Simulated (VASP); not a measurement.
Set up this calculation in VASP 6.6.1, as the native input.

```yaml
Task: single point
Functional: PBE
Potentials_or_basis: VASP PAW PBE potentials, release 64 (Sc_sv, Ga_d, Bi_d, O)
Cutoff: 600 eV
k_mesh: 3 × 3 × 2
Occupations: gaussian, width 0.15 eV
Spin: no spin polarisation
Dipole_correction: no
Further_INCAR_settings: ALGO = Normal; EDIFF = 1e-06; NBANDS = 40
```

The structure of Sc2GaBiO2 lies in POSCAR:

```
Sc2GaBiO2
1.0
    5.3597028857      0.0000000000      0.0000000000
    0.0000000000      5.3597028857      0.0000000000
    0.0000000000      0.0000000000      5.3102334085
Sc Ga Bi O
2 1 1 2
Direct
    0.5000000000      0.0000000000      0.0000000000
    0.0000000000      0.5000000000      0.0000000000
    0.0000000000      0.0000000000      0.5000000000
    0.0000000000      0.0000000000      0.0000000000
    0.5000000000      0.5000000000      0.8596195037
    0.5000000000      0.5000000000      0.1403804963
```

The cell was generated, and may not be a known phase.

These files were run (other wordings do the same):

INCAR

```
SYSTEM = Sc2GaBiO2
PREC     = Accurate       ! precision mode
ENCUT    = 600            ! plane-wave cutoff, eV
EDIFF    = 1E-6           ! SCF threshold, eV
ISMEAR   = 0              ! smearing method
SIGMA    = 0.15           ! smearing width, eV
LREAL    = .FALSE.        ! projectors in reciprocal space
LASPH    = .TRUE.         ! aspherical terms in the spheres
NELM     = 120            ! most SCF steps
ALGO     = Normal         ! electronic algorithm
ISIF     = 2              ! what is computed and relaxed
LWAVE    = .FALSE.        ! write WAVECAR
LCHARG   = .FALSE.        ! write CHGCAR
GGA      = PE             ! functional
NBANDS   = 40             ! bands
GGA_COMPAT= .FALSE.
```

KPOINTS

```
Automatic mesh
0
G
  3 3 2
  0 0 0
```

Potentials or basis: VASP PAW PBE potentials, release 64 (Sc_sv, Ga_d, Bi_d, O).

Command:

```bash
$ cat potpaw_PBE.64/Sc_sv/POTCAR potpaw_PBE.64/Ga_d/POTCAR potpaw_PBE.64/Bi_d/POTCAR potpaw_PBE.64/O/POTCAR > POTCAR
$ mpirun -np 1 vasp_std > vasp.out
```

Results of the run:

| Quantity | Value |
| --- | --- |
| Pressure | 0.3 GPa |
| Largest force | 0.196 eV/Å |
| Band gap on the k mesh | zero (bands 31 and 32 overlap by 0.23 eV) |

Caveat: the k points lie up to 0.59 Å⁻¹ apart; spin-orbit coupling is left out, which moves the levels of the heavy elements.

Wall time 2.3 min on 1 thread of Intel Xeon 8481C (shared host), peak memory 0.32 GiB.
